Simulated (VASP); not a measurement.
# Hg (P6_3/mmc) in VASP: notebook, part 2 of 2

VASP 6.6.1. The steps go on from the part before.

**3. Relaxation of shape and atoms at fixed volume, PBE+D3(BJ) (28.09 Å³/atom)**

This run uses another cell than the first one, of 28.09 Å³/atom.

INCAR

```
PREC = Accurate
ENCUT = 500
EDIFF = 1E-7
ISMEAR = 0
SIGMA = 0.1
LREAL = F
LASPH = T
NELM = 120
ALGO = Normal
ISIF = 4
LWAVE = F
LCHARG = F
GGA = PE
IVDW = 12
IBRION = 2
NSW = 50
EDIFFG = -0.01
GGA_COMPAT = F
NELMIN = 4
```

KPOINTS

```
Automatic mesh
0
Gamma
  15 15 4
```

POSCAR

```
Hg
1.0
    3.4452344568      0.0000000000      0.0000000000
   -1.7226172284      2.9836605616      0.0000000000
    0.0000000000      0.0000000000     10.9300602901
Hg
4
Direct
    0.0000000000      0.0000000000      0.0000000000
    0.3333333333      0.6666666667      0.2500000000
    0.0000000000      0.0000000000      0.5000000000
    0.6666666667      0.3333333333      0.7500000000
```

Potentials or basis: VASP PAW PBE potentials, release 64 (Hg).

Started as:

```sh
$ cat potpaw_PBE.64/Hg/POTCAR > POTCAR
$ mpirun -np 1 vasp_std > vasp.out
```

OUTCAR:

```text
PREC = Accurate
   ENCUT = 500
   EDIFF = 1E-7
   ISMEAR = 0
   LREAL = F
   LASPH = T
   NELM = 120
   ISIF = 4
   GGA = PE
   IVDW = 12
   IBRION = 2
   NSW = 50
   EDIFFG = -0.01
   NELMIN = 4
 IVDW          = 12

 ion  position               nearest neighbor table
   1  0.000  0.000  0.000-   2 3.38   4 3.38   4 3.38   2 3.38   4 3.38   2 3.38
   2  0.333  0.667  0.250-   1 3.38   3 3.38   1 3.38   3 3.38   1 3.38   3 3.38
   3  0.000  0.000  0.500-   2 3.38   4 3.38   4 3.38   2 3.38   4 3.38   2 3.38
   4  0.667  0.333  0.750-   1 3.38   3 3.38   1 3.38   3 3.38   1 3.38   3 3.38

  LATTYP: Found a hexagonal cell.
 ALAT       =     3.4452344568
 C/A-ratio  =     3.1725156668

  Lattice vectors:

 A1 = (   3.4452344568,   0.0000000000,   0.0000000000)
 A2 = (  -1.7226172284,   2.9836605616,   0.0000000000)
 A3 = (   0.0000000000,   0.0000000000,  10.9300602901)

Analysis of symmetry for initial positions (statically):
=====================================================================
 Subroutine PRICEL returns:
 Original cell was already a primitive cell.

 Routine SETGRP: Setting up the symmetry group for a
 hexagonal supercell.

 Subroutine GETGRP returns: Found 24 space group operations
 (whereof 12 operations were pure point group operations)
[... 177 lines left out ...]
 Fermi energy:         1.1064618362

 k-point     1 :       0.0000    0.0000    0.0000
  band No.  band energies     occupation
      1      -6.2372      2.00000
      2      -5.6230      2.00000
      3      -5.4559      2.00000
      4      -5.4504      2.00000
      5      -5.0307      2.00000
      6      -5.0307      2.00000
[... 733 lines left out ...]
     27       3.8933      0.00000
     28       4.6790      0.00000

 [... further k-points ...]

------------------------ aborting loop because EDIFF is reached ----------------------------------------

 Edisp (eV)   -1.49264

 E8    (eV) :    -0.6785

  FORCE on cell =-STRESS in cart. coord.  units (eV):
  Direction    XX          YY          ZZ          XY          YZ          ZX
  --------------------------------------------------------------------------------------
  -------------------------------------------------------------------------------------
  Total      -0.69791    -0.69791    -0.71756     0.00000     0.00000     0.00000
  in kB      -9.95214    -9.95214   -10.23236     0.00000     0.00000     0.00000
  external pressure =      -10.05 kB  Pullay stress =        0.00 kB

 VOLUME and BASIS-vectors are now :
 -----------------------------------------------------------------------------
  energy-cutoff  :      500.00
  volume of cell :      112.35
      direct lattice vectors                 reciprocal lattice vectors
     3.445234457  0.000000000  0.000000000     0.290256008  0.167579384  0.000000000
    -1.722617228  2.983660562  0.000000000     0.000000000  0.335158769  0.000000000
     0.000000000  0.000000000 10.930060290     0.000000000  0.000000000  0.091490804

 POSITION                                       TOTAL-FORCE (eV/Angst)
 -----------------------------------------------------------------------------------
      0.00000      0.00000      0.00000        -0.000000      0.000000      0.000000
     -0.00000      1.98911      2.73252         0.000000      0.000000      0.000000
      0.00000      0.00000      5.46503        -0.000000      0.000000      0.000000
      1.72262      0.99455      8.19755         0.000000     -0.000000      0.000000
 -----------------------------------------------------------------------------------
    total drift:                                0.000000     -0.000000      0.000000

  FREE ENERGIE OF THE ION-ELECTRON SYSTEM (eV)
  ---------------------------------------------------
  free  energy   TOTEN  =        -2.1852722072 eV

  energy  without entropy=       -2.1825974431  energy(sigma->0) =       -2.18393483

 reached required accuracy - stopping structural energy minimisation
```

OSZICAR:

```text
N       E                     dE             d eps       ncg     rms          rms(c)
DAV:   1     0.381903875575E+03    0.38190E+03   -0.23770E+04  4536   0.158E+03
DAV:   2     0.150260480224E+02   -0.36688E+03   -0.35227E+03  4600   0.406E+02
DAV:   3    -0.595156583067E+00   -0.15621E+02   -0.15258E+02  5180   0.839E+01
DAV:   4    -0.750632021187E+00   -0.15548E+00   -0.15509E+00  4752   0.660E+00
DAV:   5    -0.751278861558E+00   -0.64684E-03   -0.64678E-03  4908   0.436E-01    0.410E+00
DAV:   6    -0.694550191411E+00    0.56729E-01   -0.17656E-01  4740   0.364E+00    0.320E+00
DAV:   7    -0.692562004399E+00    0.19882E-02   -0.40592E-02  4684   0.149E+00    0.110E+00
DAV:   8    -0.692526144358E+00    0.35860E-04   -0.61321E-03  4688   0.739E-01    0.912E-02
DAV:   9    -0.692568437403E+00   -0.42293E-04   -0.43078E-05  4920   0.546E-02    0.339E-02
DAV:  10    -0.692627657370E+00   -0.59220E-04   -0.60039E-05  4640   0.556E-02    0.585E-03
DAV:  11    -0.692628436289E+00   -0.77892E-06   -0.27263E-06  4840   0.137E-02    0.229E-03
DAV:  12    -0.692628427614E+00    0.86748E-08   -0.10572E-07  2644   0.259E-03
   1 F= -.21852722E+01 E0= -.21839348E+01  d E =-.218527E+01
```

CONTCAR:

```text
Hg
   1.00000000000000
     3.4452344568000002    0.0000000000000000    0.0000000000000000
    -1.7226172284000001    2.9836605615999998    0.0000000000000000
     0.0000000000000000    0.0000000000000000   10.9300602901000001
  Hg
     4
Direct
     0.0000000000000000    0.0000000000000000    0.0000000000000000
     0.3333333332999970    0.6666666667000030    0.2500000000000000
     0.0000000000000000    0.0000000000000000    0.5000000000000000
     0.6666666667000030    0.3333333332999970    0.7500000000000000

  0.00000000E+00  0.00000000E+00  0.00000000E+00
  0.00000000E+00  0.00000000E+00  0.00000000E+00
  0.00000000E+00  0.00000000E+00  0.00000000E+00
  0.00000000E+00  0.00000000E+00  0.00000000E+00
```

Run time: 4.4 min. Hardware: 1 thread of Oxide Virtual Turin-like, shared host; peak memory 0.32 GiB.

What came out:

- Free energy: -2.1853 eV
- Pressure after relaxing: -1.0 GPa
- Band gap on the k mesh: zero (bands 24 and 25 overlap by 0.44 eV)
- Dispersion energy per atom: -0.373 eV

Final structure:
```yaml
crystal:
  lattice:
    - [3.44523, 0.00000, 0.00000]
    - [-1.72262, 2.98366, 0.00000]
    - [0.00000, 0.00000, 10.93006]
  atoms:
    - { symbol: Hg, position: [0.00000, 0.00000, 0.00000] }
    - { symbol: Hg, position: [0.33333, 0.66667, 0.25000] }
    - { symbol: Hg, position: [0.00000, 0.00000, 0.50000] }
    - { symbol: Hg, position: [0.66667, 0.33333, 0.75000] }
```

Levels at points of the mesh, in eV from the Fermi level:
```tsv
k point	band 20	band 21	band 22	band 23	band 24	band 25	band 26	band 27	band 28
(0.00, 0.00, 0.00)	-5.50	-5.49	-5.30	-5.30	-1.26	-0.38	6.66	6.67	11.12
(0.00, 0.00, 0.50)	-5.39	-5.39	-5.39	-3.59	-3.59	2.65	2.65	11.09	11.09
```

Caveat: spin-orbit coupling is left out, which moves the levels of the heavy elements.
